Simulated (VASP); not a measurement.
# InAs in VASP: notebook

InAs is run at these levels: PBE+D3(BJ); tasks: single point.

All numbers are computed with VASP 6.6.1; they aren't measurements. Logs are shortened: lines on timing, memory, paths and dates and some standing lists are left out, and cuts for length are marked.

### 1 The cell of the first run

The cell holds a slab with vacuum, 4 atoms: a = 4.335 Å, b = 4.335 Å, c = 18.839 Å, α = 90.00°, β = 90.00°, γ = 120.00°.

### 2 Single point, PBE+D3(BJ)

INCAR reads:

```
SYSTEM = InAs
PREC = Accurate
ENCUT = 400
EDIFF = 1E-6
ISMEAR = 0
SIGMA = 0.05
LREAL = .False.
LASPH = .True.
NELM = 120
ALGO = Normal
ISIF = 2
LWAVE = .False.
LCHARG = .False.
LDIPOL = .True.
IDIPOL = 3
DIPOL = 0.5 0.5 0.366
GGA = PE
IVDW = 12
NBANDS = 26
GGA_COMPAT = .False.
NELMDL = -8
```

KPOINTS reads:

```
regular mesh
0
Gamma
  6 6 1
  0 0 0
```

POSCAR reads:

```
InAs
1.0
    4.3353559979      0.0000000000      0.0000000000
   -2.1676779990      3.7545284287      0.0000000000
    0.0000000000      0.0000000000     18.8390615430
In As
2 2
Direct
    0.3333333333      0.6666666667      0.2744048986
    0.2222222222      0.7777777778      0.4925437247
    0.6666666667      0.3333333333      0.2388654015
    0.5555555556      0.4444444444      0.4570042277
```

Potentials or basis: VASP PAW PBE potentials, release 64 (In_d, As).

Command:

```sh
$ cat potpaw_PBE.64/In_d/POTCAR potpaw_PBE.64/As/POTCAR > POTCAR
$ mpirun -np 1 vasp_std > vasp.out
```

OUTCAR:

```text
SYSTEM = InAs
   PREC = Accurate
   ENCUT = 400
   EDIFF = 1E-6
   ISMEAR = 0
   LREAL = .False.
   LASPH = .True.
   NELM = 120
   ISIF = 2
   GGA = PE
   IVDW = 12
   NELMDL = -8
 IVDW          = 12

 ion  position               nearest neighbor table
   1  0.333  0.667  0.274-   3 2.59   3 2.59   3 2.59
   2  0.222  0.778  0.493-   4 2.59   4 2.59   4 2.59
   3  0.667  0.333  0.239-   1 2.59   1 2.59   1 2.59
   4  0.556  0.444  0.457-   2 2.59   2 2.59   2 2.59

  LATTYP: Found a hexagonal cell.
 ALAT       =     4.3353559979
 C/A-ratio  =     4.3454474216

  Lattice vectors:

 A1 = (   4.3353559979,   0.0000000000,   0.0000000000)
 A2 = (  -2.1676779990,   3.7545284287,   0.0000000000)
 A3 = (   0.0000000000,   0.0000000000,  18.8390615430)

Analysis of symmetry for initial positions (statically):
=====================================================================
 Subroutine PRICEL returns:
 Original cell was already a primitive cell.

 Routine SETGRP: Setting up the symmetry group for a
 hexagonal supercell.

 Subroutine GETGRP returns: Found  2 space group operations
 (whereof  2 operations were pure point group operations)
 out of a pool of 24 trial point group operations.

The static configuration has the point symmetry C_1h.

Analysis of symmetry for dynamics (positions and initial velocities):
=====================================================================
 Subroutine PRICEL returns:
 Original cell was already a primitive cell.

 Routine SETGRP: Setting up the symmetry group for a
 hexagonal supercell.

 Subroutine GETGRP returns: Found  2 space group operations
 (whereof  2 operations were pure point group operations)
 out of a pool of 24 trial point group operations.

The dynamic configuration has the point symmetry C_1h.

 Subroutine INISYM returns: Found  2 space group operations
 (whereof  2 operations are pure point group operations),
 and found     1 'primitive' translations

----------------------------------------------------------------------------------------

                                     Primitive cell

  volume of cell :     306.6475

  direct lattice vectors                    reciprocal lattice vectors
     4.335355998  0.000000000  0.000000000     0.230661565  0.133172517  0.000000000
    -2.167677999  3.754528429  0.000000000     0.000000000  0.266345033  0.000000000
     0.000000000  0.000000000 18.839061543     0.000000000  0.000000000  0.053081200

  length of vectors
     4.335355998  4.335355998 18.839061543     0.266345033  0.266345033  0.053081200

  position of ions in fractional coordinates (direct lattice)
     0.333333333  0.666666667  0.274404899
     0.222222222  0.777777778  0.492543725
     0.666666667  0.333333333  0.238865402
     0.555555556  0.444444444  0.457004228

  ion indices of the primitive-cell ions
   primitive index   ion index
                 1           1
                 2           2
                 3           3
                 4           4

----------------------------------------------------------------------------------------

 KPOINTS: regular mesh

Automatic generation of k-mesh.
 Grid dimensions read from file:
 generate k-points for:    6    6    1

 Generating k-lattice:

  Cartesian coordinates                     Fractional coordinates (reciprocal lattice)
     0.038443594  0.022195419  0.000000000     0.166666667 -0.000000000  0.000000000
     0.000000000  0.044390839  0.000000000     0.000000000  0.166666667  0.000000000
     0.000000000  0.000000000  0.053081200     0.000000000  0.000000000  1.000000000

  Length of vectors
     0.044390839  0.044390839  0.053081200

  Shift w.r.t. Gamma in fractional coordinates (k-lattice)
     0.000000000  0.000000000  0.000000000

 Subroutine IBZKPT returns following result:
 ===========================================

 Found     13 irreducible k-points:

 Following reciprocal coordinates:
            Coordinates               Weight
  0.000000  0.000000  0.000000      1.000000
  0.166667  0.000000  0.000000      4.000000
 -0.166667  0.166667  0.000000      2.000000
  0.333333  0.000000  0.000000      4.000000
 -0.333333  0.333333  0.000000      2.000000
  0.500000  0.000000  0.000000      2.000000
  0.500000  0.500000  0.000000      1.000000
  0.166667  0.166667  0.000000      2.000000
 -0.166667  0.333333  0.000000      4.000000
  0.333333  0.166667  0.000000      4.000000
 -0.166667  0.500000  0.000000      4.000000
  0.500000  0.333333  0.000000      4.000000
  0.333333  0.333333  0.000000      2.000000
   k-points           NKPTS =     13   k-points in BZ     NKDIM =     13   number of bands    NBANDS=     26
   number of dos      NEDOS =    301   number of ions     NIONS =      4
   total plane-waves  NPLWV =  98784
   dimension x,y,z NGX =    28 NGY =   28 NGZ =  126
   dimension x,y,z NGXF=    56 NGYF=   56 NGZF=  252
   ions per type =               2   2
   NGX,Y,Z   is equivalent  to a cutoff of  10.74, 10.74, 11.12 a.u.
   NGXF,Y,Z  is equivalent  to a cutoff of  21.47, 21.47, 22.24 a.u.
 SYSTEM =  InAs
   PREC   = accura    normal or accurate (medium, high low for compatibility)
   ISTART =      0    job   : 0-new  1-cont  2-samecut
   ICHARG =      2    charge: 1-file 2-atom 10-const
   ISPIN  =      1    spin polarized calculation?
   LNONCOLLINEAR =      F non collinear calculations
   LSORBIT =      F    spin-orbit coupling
   LASPH  =      T    aspherical Exc in radial PAW
   ENCUT  =  400.0 eV  29.40 Ry    5.42 a.u.   7.07  7.07 30.72*2*pi/ulx,y,z
   NELM   =    120;   NELMIN=  2; NELMDL= -8     # of ELM steps
   EDIFF  = 0.1E-05   stopping-criterion for ELM
   LREAL  =      F    real-space projection
   EDIFFG = 0.1E-04   stopping-criterion for IOM
   NSW    =      0    number of steps for IOM
   IBRION =     -1    ionic relax: 0-MD 1-quasi-New 2-CG
   NFREE  =      0    steps in history (QN), initial steepest desc. (CG)
   ISIF   =      2    stress and relaxation
   ISYM   =      2    0-nonsym 1-usesym 2-fastsym
   POTIM  = 0.5000    time-step for ionic-motion
   TEBEG  =    0.0;   TEEND  =   0.0 temperature during run
   PSTRESS=    0.0 pullay stress
   NELECT =      36.0000    total number of electrons
   NUPDOWN=      -1.0000    fix difference up-down
   EMIN   =  10.00;   EMAX   =-10.00  energy-range for DOS
   EFERMI =   0.00;   METHOD = LEGACY
   ISMEAR =     0;   SIGMA  =   0.05  broadening in eV -4-tet -1-fermi 0-gaus
   EFERMI_NEDOS =   21; number of points for ismear=-14 and -15
   IALGO  =     38    algorithm
   IMIX   =      4    mixing-type and parameters
     AMIX     =   0.40;   BMIX     =  1.00
     AMIX_MAG =   1.60;   BMIX_MAG =  1.00
  volume/ion in A,a.u.               =      76.66       517.34
  Fermi-wavevector in a.u.,A,eV,Ry     =   0.801609  1.514821  8.742788  0.642577
  Thomas-Fermi vector in A             =   1.909128
   LORBIT       =      0    0 simple, 1 ext, 2 COOP (PROOUT), +10 PAW based schemes
   GGA     = PE    functional components
   LHFCALC =     F    Hartree Fock is set to
   AEXX    =    0.0000 exact exchange contribution
   IVDW    =    12    specifies the selected vdW correction
   LEPSILON=     F    determine dielectric tensor
   LRPA    =     F    only Hartree local field effects (RPA)
 non-spin polarized calculation
 Gauss-broadening in eV      SIGMA  =   0.05
  energy-cutoff  :      400.00
  volume of cell :      306.65
 maximum number of plane-waves:      5613
   NGX = 15   NGY = 15   NGZ = 61

 number of electron      36.0000002 magnetization

 dipolmoment           0.000000      0.000000     -0.147408 electrons x Angstroem

 Free energy of the ion-electron system (eV)
  ---------------------------------------------------
  ext. energy  EPLUGINS =         0.00000000
  ---------------------------------------------------
  free energy    TOTEN  =       -13.80306523 eV

  energy without entropy =      -13.80240789  energy(sigma->0) =      -13.80273656

 E-fermi :  -1.2407     XC(G=0):  -4.1252

 val. band max:       -1.3017137546   @ k =   0.3333   0.3333   0.0000
 cond. band min:      -1.1920325684   @ k =   0.0000   0.0000   0.0000
 fundamental gap:      0.1096811862
 Fermi energy:        -1.2406928162

 k-point     1 :       0.0000    0.0000    0.0000
  band No.  band energies     occupation
      1     -16.2261      2.00000
      2     -16.1166      2.00000
      3     -16.1121      2.00000
      4     -16.0342      2.00000
      5     -16.0250      2.00000
      6     -15.5040      2.00000
[... 18 lines left out ...]
     25       2.9861      0.00000
     26       3.5748      0.00000

 k-point     2 :       0.1667    0.0000    0.0000
  band No.  band energies     occupation
      1     -16.2223      2.00000
      2     -16.1229      2.00000
      3     -16.1096      2.00000
      4     -16.0367      2.00000
      5     -16.0186      2.00000
      6     -15.4998      2.00000
[... 18 lines left out ...]
     25       3.5248      0.00000
     26       3.6175      0.00000

 k-point     3 :      -0.1667    0.1667    0.0000
  band No.  band energies     occupation
      1     -16.2244      2.00000
      2     -16.1239      2.00000
      3     -16.1072      2.00000
      4     -16.0290      2.00000
      5     -16.0257      2.00000
      6     -15.5000      2.00000
[... 18 lines left out ...]
     25       3.4817      0.00000
     26       3.5467      0.00000

 k-point     4 :       0.3333    0.0000    0.0000
  band No.  band energies     occupation
      1     -16.2272      2.00000
      2     -16.1295      2.00000
      3     -16.1027      2.00000
      4     -16.0433      2.00000
      5     -15.9992      2.00000
      6     -15.5036      2.00000
[... 18 lines left out ...]
     25       4.4394      0.00000
     26       4.8767      0.00000

 k-point     5 :      -0.3333    0.3333    0.0000
  band No.  band energies     occupation
      1     -16.2334      2.00000
      2     -16.1265      2.00000
      3     -16.1015      2.00000
      4     -16.0363      2.00000
      5     -16.0043      2.00000
      6     -15.5040      2.00000
[... 18 lines left out ...]
     25       4.4533      0.00000
     26       4.8464      0.00000

 k-point     6 :       0.5000    0.0000    0.0000
  band No.  band energies     occupation
      1     -16.2355      2.00000
      2     -16.1274      2.00000
      3     -16.1007      2.00000
      4     -16.0463      2.00000
      5     -15.9877      2.00000
      6     -15.5113      2.00000
[... 18 lines left out ...]
     25       4.9571      0.00000
     26       5.1318      0.00000

 k-point     7 :       0.5000    0.5000    0.0000
  band No.  band energies     occupation
      1     -16.2430      2.00000
      2     -16.1232      2.00000
      3     -16.1001      2.00000
      4     -16.0395      2.00000
      5     -15.9921      2.00000
      6     -15.5117      2.00000
[... 18 lines left out ...]
     25       5.0397      0.00000
     26       5.3365      0.00000

 k-point     8 :       0.1667    0.1667    0.0000
  band No.  band energies     occupation
      1     -16.2210      2.00000
      2     -16.1295      2.00000
      3     -16.1061      2.00000
      4     -16.0421      2.00000
      5     -16.0055      2.00000
      6     -15.4984      2.00000
[... 18 lines left out ...]
     25       3.4735      0.00000
     26       4.4239      0.00000

 k-point     9 :      -0.1667    0.3333    0.0000
  band No.  band energies     occupation
      1     -16.2247      2.00000
      2     -16.1302      2.00000
      3     -16.1034      2.00000
      4     -16.0365      2.00000
      5     -16.0096      2.00000
      6     -15.4986      2.00000
[... 18 lines left out ...]
     25       3.4803      0.00000
     26       4.2731      0.00000

 k-point    10 :       0.3333    0.1667    0.0000
  band No.  band energies     occupation
      1     -16.2275      2.00000
      2     -16.1289      2.00000
      3     -16.1041      2.00000
      4     -16.0440      2.00000
      5     -15.9940      2.00000
      6     -15.5030      2.00000
[... 18 lines left out ...]
     25       4.6756      0.00000
     26       4.8312      0.00000

 k-point    11 :      -0.1667    0.5000    0.0000
  band No.  band energies     occupation
      1     -16.2290      2.00000
      2     -16.1294      2.00000
      3     -16.1029      2.00000
      4     -16.0421      2.00000
      5     -15.9950      2.00000
      6     -15.5031      2.00000
[... 18 lines left out ...]
     25       4.5337      0.00000
     26       4.9796      0.00000

 k-point    12 :       0.5000    0.3333    0.0000
  band No.  band energies     occupation
      1     -16.2332      2.00000
      2     -16.1267      2.00000
      3     -16.1027      2.00000
      4     -16.0381      2.00000
      5     -15.9979      2.00000
      6     -15.5034      2.00000
[... 18 lines left out ...]
     25       4.5831      0.00000
     26       4.8639      0.00000

 k-point    13 :       0.3333    0.3333    0.0000
  band No.  band energies     occupation
      1     -16.2260      2.00000
      2     -16.1282      2.00000
      3     -16.1055      2.00000
      4     -16.0395      2.00000
      5     -15.9979      2.00000
      6     -15.4987      2.00000
[... 18 lines left out ...]
     25       4.3371      0.00000
     26       5.2561      0.00000

------------------------ aborting loop because EDIFF is reached ----------------------------------------

 vacuum level on the upper side and lower side of the slab       (xc-potential included)        -0.823         0.617

 Edisp (eV)   -0.76910

 E8    (eV) :    -0.3682

  FORCE on cell =-STRESS in cart. coord.  units (eV):
  Direction    XX          YY          ZZ          XY          YZ          ZX
  --------------------------------------------------------------------------------------
  -------------------------------------------------------------------------------------
  Total       0.04239     0.07310    -0.09683     0.02660     0.30204    -0.52314
  in kB       0.22146     0.38194    -0.50592     0.13898     1.57809    -2.73334
  external pressure =        0.03 kB  Pullay stress =        0.00 kB

 VOLUME and BASIS-vectors are now :
 -----------------------------------------------------------------------------
  energy-cutoff  :      400.00
  volume of cell :      306.65
      direct lattice vectors                 reciprocal lattice vectors
     4.335355998  0.000000000  0.000000000     0.230661565  0.133172517  0.000000000
    -2.167677999  3.754528429  0.000000000     0.000000000  0.266345033  0.000000000
     0.000000000  0.000000000 18.839061543     0.000000000  0.000000000  0.053081200

 POSITION                                       TOTAL-FORCE (eV/Angst)
 -----------------------------------------------------------------------------------
     -0.00000      2.50302      5.16953         0.022204     -0.012820      0.144959
     -0.72256      2.92019      9.27906         0.057779     -0.033359      0.100393
      2.16768      1.25151      4.50000         0.118000     -0.068127     -0.092213
      1.44512      1.66868      8.60953        -0.197984      0.114306     -0.153139
 -----------------------------------------------------------------------------------
    total drift:                                0.000146     -0.000084     -0.001311

  FREE ENERGIE OF THE ION-ELECTRON SYSTEM (eV)
  ---------------------------------------------------
  free  energy   TOTEN  =       -14.5721688786 eV

  energy  without entropy=      -14.5715115333  energy(sigma->0) =      -14.57184021

 vacuum level on the upper side and lower side of the slab         2.451         3.970
```

It took 1.9 min on 1 thread of Intel Xeon Platinum 8488C (Sapphire Rapids), shared host; peak memory 0.33 GiB.

Results:

| Item | Value |
| --- | --- |
| Free energy | -14.5722 eV |
| Largest force | 0.275 eV/Å |
| Band gap on the k mesh | 0.11 eV, indirect (least direct gap 0.22 eV) |
| Dispersion energy per atom | -0.192 eV |

Forces in eV/Å, atoms in the order of the input:
```
In   0.022 -0.013  0.145
In   0.058 -0.033  0.100
As   0.118 -0.068 -0.092
As  -0.198  0.114 -0.153
```

Caveat: spin-orbit coupling is left out, which moves the levels of the heavy elements.

### 3 Single point, PBE+D3(BJ)

INCAR reads:

```
SYSTEM = InAs
PREC = Accurate
ENCUT = 400
EDIFF = 1E-6
ISMEAR = 0
SIGMA = 0.05
LREAL = .FALSE.
LASPH = .TRUE.
NELM = 120
ALGO = Normal
ISIF = 2
LWAVE = .FALSE.
LCHARG = .TRUE.
LDIPOL = .TRUE.
IDIPOL = 3
DIPOL = 0.5 0.5 0.380
GGA = PE
IVDW = 12
LELF = .TRUE.
LVHAR = .TRUE.
LVACPOTAV = .TRUE.
NBANDS = 26
GGA_COMPAT = .FALSE.
NELMDL = -8
```

KPOINTS reads:

```
Automatic mesh
0
G
  6 6 1
  0 0 0
```

POSCAR reads:

```
InAs
1.0
    4.3353559979      0.0000000000      0.0000000000
   -2.1676779990      3.7545284287      0.0000000000
    0.0000000000      0.0000000000     18.8390615430
In As
2 2
Direct
    0.3333333333      0.6666666667      0.2744048986
    0.2222222222      0.7777777778      0.5201459489
    0.6666666667      0.3333333333      0.2388654015
    0.5555555556      0.4444444444      0.4846064519
```

Potentials or basis: VASP PAW PBE potentials, release 64 (In_d, As).

Command:

```sh
$ cat potpaw_PBE.64/In_d/POTCAR potpaw_PBE.64/As/POTCAR > POTCAR
$ mpirun -np 1 vasp_std > vasp.out
```

Run time: 2.4 min. Hardware: 1 thread of Intel Xeon Platinum 8488C (Sapphire Rapids), shared host; peak memory 0.34 GiB.

It converged, with:

```yaml
Free_energy: -14.5287 eV
Largest_force: 0.130 eV/Å
Band_gap_on_the_k_mesh: 0.09 eV, indirect (least direct gap 0.11 eV)
Dispersion_energy_per_atom: -0.177 eV
```

Forces in eV/Å, atoms in the order of the input:
```
In   0.012 -0.007  0.119
In   0.018 -0.010  0.004
As   0.036 -0.021 -0.019
As  -0.066  0.038 -0.105
```

Levels at points of the mesh, in eV from the valence-band top:
| k point | band 14 | band 15 | band 16 | band 17 | band 18 | band 19 | band 20 | band 21 | band 22 | band 23 |
| --- | --- | --- | --- | --- | --- | --- | --- | --- | --- | --- |
| (0.00, 0.00, 0.00) | -2.23 | -0.80 | -0.80 | -0.02 | -0.02 | 0.09 | 0.84 | 2.40 | 3.91 | 4.18 |
| (0.50, 0.00, 0.00) | -5.03 | -2.04 | -1.40 | -1.24 | -0.41 | 0.89 | 1.52 | 2.10 | 2.77 | 5.00 |
| (0.50, 0.50, 0.00) | -5.03 | -2.04 | -1.33 | -1.25 | -0.45 | 0.73 | 1.71 | 2.06 | 2.80 | 4.95 |

Caveat: spin-orbit coupling is left out, which moves the levels of the heavy elements.

(Part 1 of 2 ends here.)
